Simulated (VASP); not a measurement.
Here is a VASP 6.6.1 calculation.

POSCAR

```
GaAs
1.0
    0.0000000000      2.8224809074      2.8224809074
    2.8224809074      0.0000000000      2.8224809074
    2.8224809074      2.8224809074      0.0000000000
Ga As
1 1
Direct
    0.0000000000      0.0000000000      0.0000000000
    0.2500000000      0.2500000000      0.2500000000
```

INCAR.step1

```
PREC = Accurate ; ENCUT = 550
ISMEAR = 0 ; SIGMA = 0.02
LREAL = F ; LASPH = T
NELM = 120 ; NBANDS = 16
GGA = PE ; ALGO = Normal
EDIFF = 1E-5 ; LWAVE = T
LCHARG = F ; GGA_COMPAT = F
```

INCAR.step2

```
PREC = Accurate ; ENCUT = 550
EDIFF = 1E-6 ; ISMEAR = 0
SIGMA = 0.02 ; LREAL = F
LASPH = T ; NELM = 120
ALGO = Normal ; ISIF = 2
LWAVE = F ; LCHARG = F
METAGGA = R2SCAN ; LMIXTAU = T
LUSE_VDW = T ; IVDW_NL = 2
BPARAM = 11.95 ; CPARAM = 0.0093
NBANDS = 16 ; ISTART = 1
GGA_COMPAT = F
```

KPOINTS

```
Automatic mesh
0
Gamma
  8 8 8
```

Potentials or basis: VASP PAW PBE potentials, release 64 (Ga_d, As).

Command:

```sh
$ cat potpaw_PBE.64/Ga_d/POTCAR potpaw_PBE.64/As/POTCAR > POTCAR
$ cp INCAR.step1 INCAR
$ mpirun -np 1 vasp_std > vasp.out
$ cp INCAR.step2 INCAR
$ mpirun -np 1 vasp_std > vasp.out
```

Q: Predict the pressure.

A: 0.2 GPa.

Q: Predict the band gap on the k mesh.

A: 1.02 eV.

Caveat: the PAW data sets were made with another functional, which shifts forces and pressure a little. A k mesh can miss the band edges.

The VASP run behind this (2 atoms in its input) took 2 min on one MPI rank of Intel Xeon 8259CL. The host was shared with other jobs.
